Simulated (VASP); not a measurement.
The system is Au.

```
CELL_PARAMETERS angstrom
0.00000 2.07827 2.07827
2.07827 0.00000 2.07827
2.07827 2.07827 0.00000
ATOMIC_POSITIONS crystal
Au 0.00000 0.00000 0.00000
```

Base run:

```yaml
Program: VASP 6.6.1
Functional: r2SCAN
Potentials_or_basis: VASP PAW PBE potentials, release 64 (Au)
Cutoff: 520 eV
k_mesh: 14 × 14 × 14
Occupations: fermi-dirac, width 0.03 eV
Spin: no spin polarisation
```

Its results: band gap on the k mesh zero (an odd number of electrons rules out a gap without spin polarisation); pressure -3.1 GPa.

Question: The run is repeated on the same cell with these changes: functional from r2SCAN to PBEsol. What comes out?

Answer: Band gap on the k mesh zero (an odd number of electrons rules out a gap without spin polarisation); pressure -8.4 GPa.

Caveats: the cell stands under tension; the PAW data sets were made with another functional, which shifts forces and pressure a little; spin-orbit coupling is left out, which moves the levels of the heavy elements.

Cost: of two timed runs behind this, the shorter took 12 s of wall time and the longer 1.7 min, on one MPI rank of Intel Xeon 8259CL. Launch command: `mpirun -np 1 vasp_std > vasp.out`. The hosts were shared with other jobs, which can slow a run.
